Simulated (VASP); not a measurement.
The system is Al4Ga3.

```xyz
7
Lattice="5.0599 0.0000 0.0000 0.0000 5.0599 0.0000 0.0000 0.0000 5.0599" Properties=species:S:1:pos:R:3 pbc="T T T"
Al    1.4385    3.6214    1.4385
Al    3.6214    1.4385    1.4385
Al    1.4385    1.4385    3.6214
Al    3.6214    3.6214    3.6214
Ga    0.0000    0.0000    2.5300
Ga    2.5300    0.0000    0.0000
Ga    0.0000    2.5300    0.0000
```

The cell was generated, and may not be a known phase.

- Program: VASP 6.6.1
- Task: relaxation of cell and atoms
- Functional: PBE
- Potentials or basis: VASP PAW PBE potentials, release 64 (Al, Ga_d)
- Cutoff: 500 eV
- k mesh: 3 × 3 × 3
- Occupations: gaussian, width 0.2 eV
- Spin: no spin polarisation

At the start: pressure 19.8 GPa; volume 18.51 Å³/atom.

Where does the relaxation end?

Over 6 steps the energy falls by 415.1 meV/atom and the volume is 22.52 Å³/atom (+21.7 %); space group P-43m (No. 215, to 0.1 Å) before and after.

Step by step:
```tsv
step	energy change (eV)	largest force (eV/Å)	pressure (GPa)	volume (Å³)
1	0.0000	2.9988	19.80	129.55
2	-2.4356	0.5485	-3.57	177.35
3	-2.5186	0.8300	-1.39	167.42
4	-2.6722	0.6827	-1.02	163.95
5	-2.8912	0.1266	0.99	153.83
6	-2.9055	0.0048	-0.14	157.64
```

Final structure:
```xyz
7
Lattice="5.4020 0.0000 0.0000 0.0000 5.4020 0.0000 0.0000 0.0000 5.4020" Properties=species:S:1:pos:R:3 pbc="T T T"
Al    1.7174    3.6846    1.7174
Al    3.6846    1.7174    1.7174
Al    1.7174    1.7174    3.6846
Al    3.6846    3.6846    3.6846
Ga    5.4020    0.0000    2.7010
Ga    2.7010    0.0000    0.0000
Ga    5.4020    2.7010    0.0000
```

Caveat: the k points lie up to 0.39 Å⁻¹ apart in the final cell, too coarse for converged energies and pressures of a metal; the volume moved by over 15 % at a fixed basis, so the end points are rough.

Cost: the PBE cell relaxation behind this (7 atoms in its input) took 1.9 min of wall time on one MPI rank of Intel Xeon 8481C. Command: `mpirun -np 1 vasp_std > vasp.out`. The host was shared with other jobs.
